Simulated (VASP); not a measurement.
# Ca17S15 (a cell with a defect) in VASP: single point with PBE

Aim: the single point of Ca17S15 (a cell with a defect) with PBE.

All numbers are computed with VASP 6.6.1; they aren't measurements. Logs are shortened: lines on timing, memory, paths and dates and some standing lists are left out, and cuts for length are marked.

## 1. The cell of the first run

The cell holds a defect, 32 atoms: a = 9.893 Å, b = 9.893 Å, c = 9.893 Å, α = 109.47°, β = 109.47°, γ = 109.47°.

## 2. Single point, PBE, collinear spin

The input, INCAR:

```
ALGO = Normal ; EDIFF = 1E-6
ENCUT = 400 ; GGA = PE
GGA_COMPAT = F ; ISIF = 2
ISMEAR = 0 ; ISPIN = 2
KPAR = 2 ; LASPH = T
LCHARG = F ; LORBIT = 11
LREAL = Auto ; LWAVE = F
MAGMOM = 0.143 0.143 0 0 0 0 0 0.143 0 0.143 0.143 0 0 0 0.143 0 0.143 0 0 0 0 0 0 0 0 0 0 0 0 0 0 0 ; NBANDS = 156
NCORE = 2 ; NELECT = 261.0
NELM = 200 ; PREC = Accurate
SIGMA = 0.01
```

The input, KPOINTS:

```
Automatic mesh
0
Gamma
  2 2 2
  0.5 0.5 0.5
```

The input, POSCAR:

```
Ca17S15
1.0
    5.7117999112      5.7117999112      5.7117999112
   -5.7117999112     -5.7117999112      5.7117999112
    5.7117999112     -5.7117999112     -5.7117999112
Ca S
17 15
Direct
    0.2285401877      0.2500000000      0.4785401877
    0.5000000000     -0.0214598123      0.4785401877
    0.2500000000      0.5000000000      0.2500000000
    0.5000000000      0.2500000000      0.2500000000
    0.7500000000      0.0000000000      0.2500000000
    0.7500000000      0.7500000000      0.5000000000
    0.0000000000      0.5000000000      0.5000000000
    0.2285401877      0.9785401877      0.7500000000
    0.2500000000      0.7500000000      0.0000000000
    0.5000000000      0.5214598123      0.0214598123
    0.7714598123      0.2500000000      0.0214598123
    0.0000000000      0.0000000000      0.0000000000
    0.0000000000      0.7500000000      0.2500000000
    0.5000000000      0.7500000000      0.7500000000
    0.7714598123      0.5214598123      0.7500000000
    0.0000000000      0.2500000000      0.7500000000
    0.5000000000      0.2500000000      0.7500000000
    0.7496694205      0.0003305795      0.7500000000
    0.5000000000      0.4996694205      0.5003305795
    0.7496694205      0.2500000000      0.5003305795
    0.0006611590      0.0003305795      0.5003305795
    0.0000000000      0.7500000000      0.7500000000
    0.2503305795      0.4996694205      0.7500000000
    0.5000000000      0.0003305795     -0.0003305795
    0.5000000000      0.7500000000      0.2500000000
    0.7496694205      0.4996694205      0.2493388410
    0.0000000000      0.2500000000      0.2500000000
    0.2503305795      0.0003305795      0.2506611590
    0.2503305795      0.7506611590      0.5003305795
    0.7496694205      0.7493388410     -0.0003305795
   -0.0006611590      0.4996694205     -0.0003305795
    0.2503305795      0.2500000000     -0.0003305795
```

Potentials or basis: VASP PAW PBE potentials, release 64 (Ca_sv, S).

The run is started by

```
$ cat potpaw_PBE.64/Ca_sv/POTCAR potpaw_PBE.64/S/POTCAR > POTCAR
$ mpirun -np 4 vasp_std > vasp.out
```

OUTCAR:

```text
EDIFF = 1E-6
   ENCUT = 400
   GGA = PE
   ISIF = 2
   ISMEAR = 0
   ISPIN = 2
   LASPH = T
   LORBIT = 11
   LREAL = Auto
   NELECT = 261.0
   NELM = 200
   PREC = Accurate

 ion  position               nearest neighbor table
   1  0.229  0.250  0.479-  27 2.61  19 2.86  28 2.86  21 2.86  23 2.86  17 3.10
   2  0.500  0.979  0.479-  25 2.61  20 2.86  28 2.86  18 2.86  29 2.86  17 3.10
   3  0.250  0.500  0.250-  25 2.86  27 2.86  19 2.86  29 2.86  31 2.86  32 2.86
   4  0.500  0.250  0.250-  19 2.86  20 2.86  24 2.86  26 2.86  28 2.86  32 2.86
   5  0.750  0.000  0.250-  25 2.86  27 2.86  24 2.86  20 2.86  21 2.86  30 2.86
   6  0.750  0.750  0.500-  22 2.86  25 2.86  21 2.86  18 2.86  19 2.86  26 2.86
[... 24 lines left out ...]
  31  0.999  0.500  1.000-  13 2.86  16 2.86   3 2.86   9 2.86  15 2.86  11 2.86
  32  0.250  0.250  1.000-   4 2.86  16 2.86  12 2.86   3 2.86   8 2.86  10 2.86

  LATTYP: Found a body centered cubic cell.
 ALAT       =    11.4235998224

  Lattice vectors:

 A1 = (   5.7117999112,   5.7117999112,   5.7117999112)
 A2 = (  -5.7117999112,  -5.7117999112,   5.7117999112)
 A3 = (   5.7117999112,  -5.7117999112,  -5.7117999112)

Analysis of symmetry for initial positions (statically):
=====================================================================
 Subroutine PRICEL returns:
 Original cell was already a primitive cell.

 Routine SETGRP: Setting up the symmetry group for a
 body centered cubic supercell.

 Subroutine GETGRP returns: Found 48 space group operations
 (whereof  8 operations were pure point group operations)
 out of a pool of 48 trial point group operations.

The static configuration has the point symmetry D_2d.
 The point group associated with its full space group is O_h .

Analysis of symmetry for dynamics (positions and initial velocities):
=====================================================================
 Subroutine PRICEL returns:
 Original cell was already a primitive cell.

 Routine SETGRP: Setting up the symmetry group for a
 body centered cubic supercell.

 Subroutine GETGRP returns: Found 48 space group operations
 (whereof  8 operations were pure point group operations)
 out of a pool of 48 trial point group operations.

The dynamic configuration has the point symmetry D_2d.
 The point group associated with its full space group is O_h .

Analysis of structural, dynamic, and magnetic symmetry:
=====================================================================
 Subroutine PRICEL returns:
 Original cell was already a primitive cell.

 Routine SETGRP: Setting up the symmetry group for a
 body centered cubic supercell.

 Subroutine GETGRP returns: Found 48 space group operations
 (whereof  8 operations were pure point group operations)
 out of a pool of 48 trial point group operations.

The overall configuration has the point symmetry D_2d.
 The point group associated with its full space group is O_h .

 Subroutine INISYM returns: Found 48 space group operations
 (whereof  8 operations are pure point group operations),
 and found     1 'primitive' translations

----------------------------------------------------------------------------------------

                                     Primitive cell

  volume of cell :     745.3821

  direct lattice vectors                    reciprocal lattice vectors
     5.711799911  5.711799911  5.711799911     0.087538080  0.000000000  0.087538080
    -5.711799911 -5.711799911  5.711799911     0.000000000 -0.087538080  0.087538080
     5.711799911 -5.711799911 -5.711799911     0.087538080 -0.087538080  0.000000000

  length of vectors
     9.893127649  9.893127649  9.893127649     0.123797541  0.123797541  0.123797541

  position of ions in fractional coordinates (direct lattice)
     0.228540188  0.250000000  0.478540188
     0.500000000  0.978540188  0.478540188
     0.250000000  0.500000000  0.250000000
     0.500000000  0.250000000  0.250000000
     0.750000000  0.000000000  0.250000000
     0.750000000  0.750000000  0.500000000
[... 24 lines left out ...]
     0.999338841  0.499669420  0.999669420
     0.250330580  0.250000000  0.999669420

[... 67 lines left out ...]
   total plane-waves  NPLWV = 343000
   dimension x,y,z NGX =    70 NGY =   70 NGZ =   70
   dimension x,y,z NGXF=   140 NGYF=  140 NGZF=  140
   ions per type =              17  15
   NGX,Y,Z   is equivalent  to a cutoff of  11.76, 11.76, 11.76 a.u.
   NGXF,Y,Z  is equivalent  to a cutoff of  23.53, 23.53, 23.53 a.u.
 SYSTEM =  unknown system
   PREC   = accura    normal or accurate (medium, high low for compatibility)
   ISTART =      0    job   : 0-new  1-cont  2-samecut
   ICHARG =      2    charge: 1-file 2-atom 10-const
   ISPIN  =      2    spin polarized calculation?
   LNONCOLLINEAR =      F non collinear calculations
   LSORBIT =      F    spin-orbit coupling
   LASPH  =      T    aspherical Exc in radial PAW
   ENCUT  =  400.0 eV  29.40 Ry    5.42 a.u.  16.13 16.13 16.13*2*pi/ulx,y,z
   NELM   =    200;   NELMIN=  2; NELMDL= -5     # of ELM steps
   EDIFF  = 0.1E-05   stopping-criterion for ELM
   LREAL  =      T    real-space projection
   EDIFFG = 0.1E-04   stopping-criterion for IOM
   NSW    =      0    number of steps for IOM
   IBRION =     -1    ionic relax: 0-MD 1-quasi-New 2-CG
   NFREE  =      0    steps in history (QN), initial steepest desc. (CG)
   ISIF   =      2    stress and relaxation
   ISYM   =      2    0-nonsym 1-usesym 2-fastsym
   POTIM  = 0.5000    time-step for ionic-motion
   TEBEG  =    0.0;   TEEND  =   0.0 temperature during run
   PSTRESS=    0.0 pullay stress
   NELECT =     261.0000    total number of electrons
   NUPDOWN=      -1.0000    fix difference up-down
   EMIN   =  10.00;   EMAX   =-10.00  energy-range for DOS
   EFERMI =   0.00;   METHOD = LEGACY
   ISMEAR =     0;   SIGMA  =   0.01  broadening in eV -4-tet -1-fermi 0-gaus
   EFERMI_NEDOS =   21; number of points for ismear=-14 and -15
   IALGO  =     38    algorithm
   IMIX   =      4    mixing-type and parameters
     AMIX     =   0.40;   BMIX     =  1.00
     AMIX_MAG =   1.60;   BMIX_MAG =  1.00
  volume/ion in A,a.u.               =      23.29       157.19
  Fermi-wavevector in a.u.,A,eV,Ry     =   1.153884  2.180524 18.115443  1.331447
  Thomas-Fermi vector in A             =   2.290524
   LORBIT       =     11    0 simple, 1 ext, 2 COOP (PROOUT), +10 PAW based schemes
   GGA     = PE    functional components
   LHFCALC =     F    Hartree Fock is set to
   AEXX    =    0.0000 exact exchange contribution
   IVDW    =     0    specifies the selected vdW correction
   LEPSILON=     F    determine dielectric tensor
   LRPA    =     F    only Hartree local field effects (RPA)
 spin polarized calculation
 Gauss-broadening in eV      SIGMA  =   0.01
  energy-cutoff  :      400.00
  volume of cell :      745.38
 maximum number of plane-waves:     13556
 NGX is ok and might be reduce to    70

 number of electron     261.0000130 magnetization       1.5002025

 Free energy of the ion-electron system (eV)
  ---------------------------------------------------
  ext. energy  EPLUGINS =         0.00000000
  ---------------------------------------------------
  free energy    TOTEN  =      -149.08725702 eV

  energy without entropy =     -149.08725702  energy(sigma->0) =     -149.08725702

 E-fermi :   5.4732     XC(G=0):  -9.3661

 val. band max:        5.4126244853   @ k =  -0.2500   0.2500   0.2500
 cond. band min:       5.5369322394   @ k =  -0.2500   0.2500   0.2500
 fundamental gap:      0.1243077541
 Fermi energy:         5.4732052288

 spin component 1

 k-point     1 :       0.2500    0.2500    0.2500
  band No.  band energies     occupation
      1     -37.5458      1.00000
      2     -36.3943      1.00000
      3     -36.3943      1.00000
      4     -36.3943      1.00000
      5     -36.3899      1.00000
      6     -36.3899      1.00000
[... 279 lines left out ...]
    141       6.6192      0.00000
    142       6.6192      0.00000
 Fermi energy:         5.4732052288

 spin component 2

 k-point     1 :       0.2500    0.2500    0.2500
  band No.  band energies     occupation
      1     -37.4050      1.00000
      2     -36.3751      1.00000
      3     -36.3751      1.00000
      4     -36.3751      1.00000
      5     -36.3707      1.00000
      6     -36.3707      1.00000
[... 279 lines left out ...]
    141       6.7532      0.00000
    142       6.7532      0.00000
 [bands above 142 left out]

------------------------ aborting loop because EDIFF is reached ----------------------------------------

  FORCE on cell =-STRESS in cart. coord.  units (eV):
  Direction    XX          YY          ZZ          XY          YZ          ZX
  --------------------------------------------------------------------------------------
  -------------------------------------------------------------------------------------
  Total       12.9524387     12.9524387     12.9524387     -0.0000000     -0.0000000      0.0000000
  in kB       27.8408943     27.8408943     27.8408943     -0.0000000     -0.0000000      0.0000000
  external PRESSURE =      27.8408943 kB  Pullay stress =       0.0000000 kB

 VOLUME and BASIS-vectors are now :
 -----------------------------------------------------------------------------
  energy-cutoff  :      400.00
  volume of cell :      745.38
      direct lattice vectors                 reciprocal lattice vectors
     5.711799911  5.711799911  5.711799911     0.087538080  0.000000000  0.087538080
    -5.711799911 -5.711799911  5.711799911     0.000000000 -0.087538080  0.087538080
     5.711799911 -5.711799911 -5.711799911     0.087538080 -0.087538080  0.000000000

 POSITION                                       TOTAL-FORCE (eV/Angst)
 -----------------------------------------------------------------------------------
      2.61075     -2.85590      0.00000         0.016516     -0.000000      0.000000
      0.00000     -5.46665      5.71180        -0.000000     -0.016516      0.000000
      0.00000     -2.85590      2.85590        -0.000000     -0.000000      0.000000
      2.85590      0.00000      2.85590        -0.000000     -0.000000      0.000000
      5.71180      2.85590      2.85590        -0.000000     -0.000000      0.000000
      2.85590     -2.85590      5.71180        -0.000000     -0.000000      0.000000
[... 24 lines left out ...]
      8.56392     -2.85590      2.85212        -0.000223     -0.000000     -0.000223
      5.71180     -5.70802     -2.85212        -0.000000      0.000223      0.000223
 -----------------------------------------------------------------------------------
    total drift:                               -0.000000      0.000000      0.000000

  FREE ENERGIE OF THE ION-ELECTRON SYSTEM (eV)
  ---------------------------------------------------
  free  energy   TOTEN  =      -149.0872570201 eV

  energy  without entropy=     -149.0872570201  energy(sigma->0) =     -149.08725702

 total charge

# of ion       s       p       d       tot
------------------------------------------
    1        2.038   5.853   0.319   8.211
    2        2.038   5.853   0.319   8.211
    3        2.030   5.853   0.277   8.160
    4        2.031   5.854   0.261   8.146
    5        2.030   5.853   0.277   8.160
    6        2.030   5.853   0.277   8.160
[... 24 lines left out ...]
   31        1.316   2.457   0.000   3.773
   32        1.316   2.457   0.000   3.773
--------------------------------------------------
tot         54.466 136.424   4.918 195.807

 magnetization (x)

# of ion       s       p       d       tot
------------------------------------------
    1        0.000   0.001   0.031   0.032
    2        0.000   0.001   0.031   0.032
    3        0.000   0.000   0.022   0.022
    4        0.000   0.000   0.011   0.011
    5        0.000   0.000   0.022   0.022
    6        0.000   0.000   0.022   0.022
[... 24 lines left out ...]
   31       -0.000   0.001   0.000   0.001
   32       -0.000   0.001   0.000   0.001
--------------------------------------------------
tot          0.002   0.008   0.512   0.522
```

It took 8.8 min on 4 MPI ranks of AMD EPYC 7R13 (Zen 3), shared host; peak memory 0.61 GiB.

What came out:

* Free energy: -149.0873 eV
* Largest force: 0.017 eV/Å
* Net moment: 1.50 μB per cell
* Site moments: Ca +0.03, +0.02, +0.01, +0.16 (each value once); S +0.00, -0.01 (each value once) μB
* Valence electrons inside the program's atomic spheres: Ca 8.21, 8.16, 8.15, 8.28 (each value once); S 3.77, 3.82 (each value once)

Forces in eV/Å, atoms in the order of the input:
```
Ca   0.017  0.000  0.000
Ca   0.000 -0.017  0.000
Ca   0.000  0.000  0.000
Ca   0.000  0.000  0.000
Ca   0.000  0.000  0.000
Ca   0.000  0.000  0.000
Ca   0.000  0.000  0.000
Ca   0.000  0.000  0.017
Ca   0.000  0.000  0.000
Ca   0.000  0.017  0.000
Ca  -0.017  0.000  0.000
Ca   0.000  0.000  0.000
Ca   0.000  0.000  0.000
Ca   0.000  0.000  0.000
Ca   0.000  0.000 -0.017
Ca   0.000  0.000  0.000
Ca   0.000  0.000  0.000
S    0.000  0.000  0.000
S    0.000  0.000  0.000
S    0.000  0.000  0.000
S    0.000  0.000  0.000
S    0.000  0.000  0.000
S    0.000  0.000  0.000
S    0.000  0.000  0.000
S    0.000  0.000  0.000
S    0.000  0.000  0.000
S    0.000  0.000  0.000
S    0.000  0.000  0.000
S    0.000  0.000  0.000
S    0.000  0.000  0.000
S    0.000  0.000  0.000
S    0.000  0.000  0.000
```

Levels at points of the mesh, in eV from the Fermi level:
Spin up:
| k point | band 127 | band 128 | band 129 | band 130 | band 131 | band 132 | band 133 | band 134 |
| --- | --- | --- | --- | --- | --- | --- | --- | --- |
| (0.25, 0.25, 0.25) | -3.49 | -3.49 | -1.47 | 0.19 | 0.19 | 0.19 | 0.23 | 0.23 |
Spin down:
```
           k point  band 126  band 127  band 128  band 129  band 130  band 131  band 132  band 133
(0.25, 0.25, 0.25)     -3.48     -3.48     -3.48     -1.27      0.35      0.35      0.35      0.42
```

Caveat: the k points lie up to 0.39 Å⁻¹ apart; the cell carries a net charge on a neutralising background, which shifts energy and pressure; the cell is charged against a uniform background, so pressure and absolute levels hang on convention; a moment this small can come from the mesh or the smearing.
